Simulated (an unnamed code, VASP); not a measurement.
This is a calculation of K2S for VASP 6.6.1.

Contents of INCAR:

```
PREC     = Accurate       # precision mode
ENCUT    = 500            # plane-wave cutoff, eV
EDIFF    = 1E-6           # SCF threshold, eV
ISMEAR   = -1             # smearing method
SIGMA    = 0.05           # smearing width, eV
LREAL    = False          # projectors in reciprocal space
LASPH    = True           # aspherical terms in the spheres
NELM     = 120            # most SCF steps
ALGO     = Normal         # electronic algorithm
ISIF     = 2              # what is computed and relaxed
LWAVE    = False          # write WAVECAR
LCHARG   = False          # write CHGCAR
GGA      = PE             # functional
NBANDS   = 19             # bands
GGA_COMPAT= False
```

File KPOINTS:

```
Automatic mesh
0
Gamma
  6 6 6
```

POSCAR

```
K2S
1.0
    0.0000000000      3.7796430067      3.7796430067
    3.7796430067      0.0000000000      3.7796430067
    3.7796430067      3.7796430067      0.0000000000
K S
2 1
Direct
    0.2500000000      0.2500000000      0.2500000000
    0.7500000000      0.7500000000      0.7500000000
    0.0000000000      0.0000000000      0.0000000000
```

Potentials or basis: VASP PAW PBE potentials, release 64 (K_sv, S).

The run is started by

```bash
$ cat potpaw_PBE.64/K_sv/POTCAR potpaw_PBE.64/S/POTCAR > POTCAR
$ mpirun -np 1 vasp_std > vasp.out
```

Translate it to the unnamed code. Potentials there: unnamed-code PAW.

As run (the cutoff follows the program's own potentials):

The input input.yaml:

```yaml
crystal:
  lattice:
    - [0.0, 3.7796430067, 3.7796430067]
    - [3.7796430067, 0.0, 3.7796430067]
    - [3.7796430067, 3.7796430067, 0.0]
  atoms:
    - { symbol: K, position: [0.25, 0.25, 0.25] }
    - { symbol: K, position: [0.75, 0.75, 0.75] }
    - { symbol: S, position: [0.0, 0.0, 0.0] }
hamiltonian:
  xc: pbe
  pseudopotentials: { kind: paw }
kpoints:
  mp_grid: { grid: [6, 6, 6] }
scf:
  occupations: { method: fermi_dirac, width: 0.05 }
output:
  forces: true
  stress: true
  eigenvalues: true
```

Potentials or basis: unnamed-code PAW.

The run is started by

```sh
$ dft run input.yaml --threads 1 --pin off --max-ram 3584MiB --backend cpu --events-out ev --progress --plain --runs-dir out
```

Both were run:

|  | VASP | unnamed code | unnamed code less VASP |
| --- | --- | --- | --- |
| gap on the k mesh at the Fermi level (eV) | 2.22 | 2.23 | +0.002 |
| least direct gap on the mesh (eV) | 2.37 | 2.37 | +0.003 |
| pressure (GPa) | -0.6 | -0.6 | -0.02 |

Run times:

|  | VASP | unnamed code |
| --- | --- | --- |
| wall time | not given | 1.1 s |
| run on | 1 core | 1 thread |
| processor | Intel Xeon 8259CL | Intel Xeon at 2.3 GHz |
| launch command | `mpirun -np 1 vasp_std > vasp.out` | `dft run input.yaml --threads 1 --pin off --max-ram 3584MiB --backend cpu --events-out ev --progress --plain --runs-dir out` |

Each time is that of a single run on a host shared with other jobs, which can slow it. A time includes anything else that the run computed. The unnamed code was a development build. These times show the scale of the cost.
